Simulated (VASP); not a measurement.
# Al2In3 (P4/mmm) in VASP: single point with PBE

Aim: the single point of Al2In3 with PBE.

All numbers are computed with VASP 6.6.1; they aren't measurements. Logs are shortened: lines on timing, memory, paths and dates and some standing lists are left out, and cuts for length are marked.

## (1) The cell of the first run

The structure is tetragonal, space group P4/mmm (No. 123). Conventional cell: a = 3.999 Å, b = 3.999 Å, c = 8.179 Å, α = 90.00°, β = 90.00°, γ = 90.00°. Within 3.4 Å of Al (site symmetry 4mm) lie 1 Al at 2.57 Å and 5 In at 2.81 to 3.01 Å. Within 3.7 Å of In (site symmetry 4/mmm) lie 2 Al at 2.81 Å and 8 In at 3.34 Å. In (site symmetry 4mm) has 4 Al at 3.01 Å and 9 In at 3.34 to 4.00 Å within 4.0 Å.

The cell was generated, and may not be a known phase.

## (2) Single point, PBE

INCAR

```
SYSTEM = Al2In3
  ALGO = Normal
  EDIFF = 1E-6
  ENCUT = 500
  GGA = PE
  GGA_COMPAT = .FALSE.
  ISIF = 2
  ISMEAR = 0
  LASPH = .TRUE.
  LCHARG = .TRUE.
  LELF = .TRUE.
  LREAL = .FALSE.
  LVHAR = .TRUE.
  LWAVE = .FALSE.
  NBANDS = 30
  NELM = 120
  PREC = Accurate
  SIGMA = 0.2
```

KPOINTS

```
k-points
0
G
  4 4 2
  0 0 0
```

POSCAR

```
Al2In3
1.0
    3.9990573253      0.0000000000      0.0000000000
    0.0000000000      3.9990573253      0.0000000000
    0.0000000000      0.0000000000      8.1791645480
Al In
2 3
Direct
    0.0000000000      0.0000000000      0.6569753937
    0.0000000000      0.0000000000      0.3430246063
    0.0000000000      0.0000000000      0.0000000000
    0.5000000000      0.5000000000      0.7819416498
    0.5000000000      0.5000000000      0.2180583502
```

Potentials or basis: VASP PAW PBE potentials, release 64 (Al, In_d).

Started as:

```console
$ cat potpaw_PBE.64/Al/POTCAR potpaw_PBE.64/In_d/POTCAR > POTCAR
$ mpirun -np 1 vasp_std > vasp.out
```

OUTCAR:

```text
SYSTEM = Al2In3
   EDIFF = 1E-6
   ENCUT = 500
   GGA = PE
   ISIF = 2
   ISMEAR = 0
   LASPH = .TRUE.
   LREAL = .FALSE.
   NELM = 120
   PREC = Accurate

 ion  position               nearest neighbor table
   1  0.000  0.000  0.657-   2 2.57   3 2.81   4 3.01   4 3.01   4 3.01   4 3.01
   2  0.000  0.000  0.343-   1 2.57   3 2.81   5 3.01   5 3.01   5 3.01   5 3.01
   3  0.000  0.000  0.000-   1 2.81   2 2.81   4 3.34   5 3.34   4 3.34   5 3.34   4 3.34   5 3.34
                             4 3.34   5 3.34
   4  0.500  0.500  0.782-   1 3.01   1 3.01   1 3.01   1 3.01   3 3.34   3 3.34   3 3.34   3 3.34
                             5 3.57
   5  0.500  0.500  0.218-   2 3.01   2 3.01   2 3.01   2 3.01   3 3.34   3 3.34   3 3.34   3 3.34
                             4 3.57

  LATTYP: Found a simple tetragonal cell.
 ALAT       =     3.9990573253
 C/A-ratio  =     2.0452731438

  Lattice vectors:

 A1 = (   3.9990573253,   0.0000000000,   0.0000000000)
 A2 = (   0.0000000000,   3.9990573253,   0.0000000000)
 A3 = (   0.0000000000,   0.0000000000,   8.1791645480)

Analysis of symmetry for initial positions (statically):
=====================================================================
 Subroutine PRICEL returns:
 Original cell was already a primitive cell.

 Routine SETGRP: Setting up the symmetry group for a
 simple tetragonal supercell.

 Subroutine GETGRP returns: Found 16 space group operations
 (whereof 16 operations were pure point group operations)
 out of a pool of 16 trial point group operations.

The static configuration has the point symmetry D_4h.

Analysis of symmetry for dynamics (positions and initial velocities):
=====================================================================
 Subroutine PRICEL returns:
 Original cell was already a primitive cell.

 Routine SETGRP: Setting up the symmetry group for a
 simple tetragonal supercell.

 Subroutine GETGRP returns: Found 16 space group operations
 (whereof 16 operations were pure point group operations)
 out of a pool of 16 trial point group operations.

The dynamic configuration has the point symmetry D_4h.

 Subroutine INISYM returns: Found 16 space group operations
 (whereof 16 operations are pure point group operations),
 and found     1 'primitive' translations

----------------------------------------------------------------------------------------

                                     Primitive cell

  volume of cell :     130.8050

  direct lattice vectors                    reciprocal lattice vectors
     3.999057325  0.000000000  0.000000000     0.250058931  0.000000000  0.000000000
     0.000000000  3.999057325  0.000000000     0.000000000  0.250058931  0.000000000
     0.000000000  0.000000000  8.179164548     0.000000000  0.000000000  0.122261876

  length of vectors
     3.999057325  3.999057325  8.179164548     0.250058931  0.250058931  0.122261876

  position of ions in fractional coordinates (direct lattice)
     0.000000000  0.000000000  0.656975394
     0.000000000  0.000000000  0.343024606
     0.000000000  0.000000000  0.000000000
     0.500000000  0.500000000  0.781941650
     0.500000000  0.500000000  0.218058350

  ion indices of the primitive-cell ions
   primitive index   ion index
                 1           1
                 2           2
                 3           3
                 4           4
                 5           5

----------------------------------------------------------------------------------------

 KPOINTS: k-points

Automatic generation of k-mesh.
 Grid dimensions read from file:
 generate k-points for:    4    4    2

 Generating k-lattice:

  Cartesian coordinates                     Fractional coordinates (reciprocal lattice)
     0.062514733  0.000000000  0.000000000     0.250000000  0.000000000  0.000000000
     0.000000000  0.062514733  0.000000000     0.000000000  0.250000000  0.000000000
     0.000000000  0.000000000  0.061130938     0.000000000  0.000000000  0.500000000

  Length of vectors
     0.062514733  0.062514733  0.061130938

  Shift w.r.t. Gamma in fractional coordinates (k-lattice)
     0.000000000  0.000000000  0.000000000

 Subroutine IBZKPT returns following result:
 ===========================================

 Found     12 irreducible k-points:

 Following reciprocal coordinates:
            Coordinates               Weight
  0.000000  0.000000  0.000000      1.000000
  0.250000  0.000000  0.000000      4.000000
  0.500000  0.000000  0.000000      2.000000
  0.250000  0.250000  0.000000      4.000000
  0.500000  0.250000  0.000000      4.000000
  0.500000  0.500000  0.000000      1.000000
  0.000000  0.000000  0.500000      1.000000
  0.250000  0.000000  0.500000      4.000000
  0.500000  0.000000  0.500000      2.000000
  0.250000  0.250000  0.500000      4.000000
  0.500000  0.250000  0.500000      4.000000
  0.500000  0.500000  0.500000      1.000000
   k-points           NKPTS =     12   k-points in BZ     NKDIM =     12   number of bands    NBANDS=     30
   number of dos      NEDOS =    301   number of ions     NIONS =      5
   total plane-waves  NPLWV =  54000
   dimension x,y,z NGX =    30 NGY =   30 NGZ =   60
   dimension x,y,z NGXF=    60 NGYF=   60 NGZF=  120
   ions per type =               2   3
   NGX,Y,Z   is equivalent  to a cutoff of  12.47, 12.47, 12.20 a.u.
   NGXF,Y,Z  is equivalent  to a cutoff of  24.94, 24.94, 24.39 a.u.
 SYSTEM =  Al2In3
   PREC   = accura    normal or accurate (medium, high low for compatibility)
   ISTART =      0    job   : 0-new  1-cont  2-samecut
   ICHARG =      2    charge: 1-file 2-atom 10-const
   ISPIN  =      1    spin polarized calculation?
   LNONCOLLINEAR =      F non collinear calculations
   LSORBIT =      F    spin-orbit coupling
   LASPH  =      T    aspherical Exc in radial PAW
   ENCUT  =  500.0 eV  36.75 Ry    6.06 a.u.   7.29  7.29 14.91*2*pi/ulx,y,z
   NELM   =    120;   NELMIN=  2; NELMDL= -5     # of ELM steps
   EDIFF  = 0.1E-05   stopping-criterion for ELM
   LREAL  =      F    real-space projection
[... 7 lines left out ...]
   TEBEG  =    0.0;   TEEND  =   0.0 temperature during run
   PSTRESS=    0.0 pullay stress
   NELECT =      45.0000    total number of electrons
   NUPDOWN=      -1.0000    fix difference up-down
   EMIN   =  10.00;   EMAX   =-10.00  energy-range for DOS
   EFERMI =   0.00;   METHOD = LEGACY
   ISMEAR =     0;   SIGMA  =   0.20  broadening in eV -4-tet -1-fermi 0-gaus
   EFERMI_NEDOS =   21; number of points for ismear=-14 and -15
   IALGO  =     38    algorithm
   IMIX   =      4    mixing-type and parameters
     AMIX     =   0.40;   BMIX     =  1.00
     AMIX_MAG =   1.60;   BMIX_MAG =  1.00
  volume/ion in A,a.u.               =      26.16       176.54
  Fermi-wavevector in a.u.,A,eV,Ry     =   1.147108  2.167720 17.903315  1.315857
  Thomas-Fermi vector in A             =   2.283789
   LORBIT       =      0    0 simple, 1 ext, 2 COOP (PROOUT), +10 PAW based schemes
   GGA     = PE    functional components
   LHFCALC =     F    Hartree Fock is set to
   AEXX    =    0.0000 exact exchange contribution
   IVDW    =     0    specifies the selected vdW correction
   LEPSILON=     F    determine dielectric tensor
   LRPA    =     F    only Hartree local field effects (RPA)
 non-spin polarized calculation
 Gauss-broadening in eV      SIGMA  =   0.20
  energy-cutoff  :      500.00
  volume of cell :      130.80
 maximum number of plane-waves:      3340
 NGX is ok and might be reduce to    30

 number of electron      45.0000008 magnetization

 Free energy of the ion-electron system (eV)
  ---------------------------------------------------
  ext. energy  EPLUGINS =         0.00000000
  ---------------------------------------------------
  free energy    TOTEN  =       -14.13643476 eV

  energy without entropy =      -14.10385943  energy(sigma->0) =      -14.12014709

 E-fermi :   5.8673     XC(G=0):  -9.4866

 val. band max:        5.7522183562   @ k =   0.5000   0.2500   0.5000
 cond. band min:       5.8820087511   @ k =   0.0000   0.0000   0.0000
 fundamental gap:      0.1297903950
 Fermi energy:         5.8672947597

 k-point     1 :       0.0000    0.0000    0.0000
  band No.  band energies     occupation
      1      -8.7729      2.00000
      2      -8.7218      2.00000
      3      -8.6948      2.00000
      4      -8.6683      2.00000
      5      -8.6683      2.00000
      6      -8.5128      2.00000
[... 22 lines left out ...]
     29       9.6478      0.00000
     30       9.8341      0.00000

 k-point     2 :       0.2500    0.0000    0.0000
  band No.  band energies     occupation
      1      -8.7507      2.00000
      2      -8.7165      2.00000
      3      -8.7111      2.00000
      4      -8.6875      2.00000
      5      -8.6742      2.00000
      6      -8.5225      2.00000
[... 22 lines left out ...]
     29      11.2336      0.00000
     30      11.7008      0.00000

 k-point     3 :       0.5000    0.0000    0.0000
  band No.  band energies     occupation
      1      -8.7477      2.00000
      2      -8.7340      2.00000
      3      -8.7326      2.00000
      4      -8.7034      2.00000
      5      -8.6177      2.00000
      6      -8.5346      2.00000
[... 22 lines left out ...]
     29       9.9171      0.00000
     30      10.1199      0.00000

 k-point     4 :       0.2500    0.2500    0.0000
  band No.  band energies     occupation
      1      -8.7477      2.00000
      2      -8.7226      2.00000
      3      -8.7002      2.00000
      4      -8.6993      2.00000
      5      -8.6412      2.00000
      6      -8.5229      2.00000
[... 220 lines left out ...]
     29       9.8723      0.00000
     30      11.4533      0.00000

 k-point    11 :       0.5000    0.2500    0.5000
  band No.  band energies     occupation
      1      -8.7411      2.00000
      2      -8.7242      2.00000
      3      -8.7144      2.00000
      4      -8.7068      2.00000
      5      -8.6017      2.00000
      6      -8.5288      2.00000
[... 22 lines left out ...]
     29      10.3978      0.00000
     30      10.5733      0.00000

 k-point    12 :       0.5000    0.5000    0.5000
  band No.  band energies     occupation
      1      -8.7335      2.00000
      2      -8.7183      2.00000
      3      -8.7183      2.00000
      4      -8.6838      2.00000
      5      -8.5689      2.00000
      6      -8.5554      2.00000
[... 22 lines left out ...]
     29       8.8239      0.00000
     30       8.8284      0.00000

------------------------ aborting loop because EDIFF is reached ----------------------------------------

  FORCE on cell =-STRESS in cart. coord.  units (eV):
  Direction    XX          YY          ZZ          XY          YZ          ZX
  --------------------------------------------------------------------------------------
  -------------------------------------------------------------------------------------
  Total       -0.6712650     -0.6712650     -0.1480463      0.0000000      0.0000000      0.0000000
  in kB       -8.2220551     -8.2220551     -1.8133593      0.0000000      0.0000000      0.0000000
  external PRESSURE =      -6.0858231 kB  Pullay stress =       0.0000000 kB

 VOLUME and BASIS-vectors are now :
 -----------------------------------------------------------------------------
  energy-cutoff  :      500.00
  volume of cell :      130.80
      direct lattice vectors                 reciprocal lattice vectors
     3.999057325  0.000000000  0.000000000     0.250058931  0.000000000  0.000000000
     0.000000000  3.999057325  0.000000000     0.000000000  0.250058931  0.000000000
     0.000000000  0.000000000  8.179164548     0.000000000  0.000000000  0.122261876

 POSITION                                       TOTAL-FORCE (eV/Angst)
 -----------------------------------------------------------------------------------
      0.00000      0.00000      5.37351        -0.000000     -0.000000      0.017002
      0.00000      0.00000      2.80565        -0.000000     -0.000000     -0.017002
      0.00000      0.00000      0.00000        -0.000000     -0.000000      0.000000
      1.99953      1.99953      6.39563        -0.000000      0.000000      0.007003
      1.99953      1.99953      1.78354         0.000000     -0.000000     -0.007003
 -----------------------------------------------------------------------------------
    total drift:                                0.000000      0.000000     -0.000000

  FREE ENERGIE OF THE ION-ELECTRON SYSTEM (eV)
  ---------------------------------------------------
  free  energy   TOTEN  =       -14.1364347601 eV

  energy  without entropy=      -14.1038594255  energy(sigma->0) =      -14.12014709
```

It took 73 s on 1 thread of Intel Xeon 8481C, shared host; peak memory 0.22 GiB.

What came out:

```yaml
Free_energy: -14.1364 eV
Pressure: -0.6 GPa
Largest_force: 0.017 eV/Å
Band_gap_on_the_k_mesh: zero (an odd number of electrons rules out a gap without spin polarisation)
```

Forces on the atoms (eV/Å):
```
Al   0.000  0.000  0.017
Al   0.000  0.000 -0.017
In   0.000  0.000  0.000
In   0.000  0.000  0.007
In   0.000  0.000 -0.007
```

Levels at points of the mesh, in eV from the Fermi level:
```tsv
k point	band 19	band 20	band 21	band 22	band 23	band 24	band 25	band 26
(0.00, 0.00, 0.00)	-0.86	0.01	0.01	0.28	1.20	1.65	1.65	1.66
(0.50, 0.00, 0.00)	-4.84	-4.17	-2.34	1.56	2.32	2.51	3.03	3.10
(0.50, 0.50, 0.00)	-3.40	-3.24	-3.10	-3.03	-1.69	-1.69	0.28	0.28
(0.00, 0.00, 0.50)	-3.51	0.36	0.36	0.41	0.85	0.85	0.92	3.71
(0.50, 0.00, 0.50)	-5.37	-2.01	-1.46	-0.99	0.42	2.78	2.93	3.38
(0.50, 0.50, 0.50)	-3.48	-3.08	-3.08	-2.47	-2.47	-0.81	0.05	1.45
```

Caveat: the k points lie up to 0.39 Å⁻¹ apart, too coarse for converged energies and pressures of a metal; spin-orbit coupling is left out, which moves the levels of the heavy elements.

The gap in the log of VASP goes by the Fermi energy; the results here count the filled bands.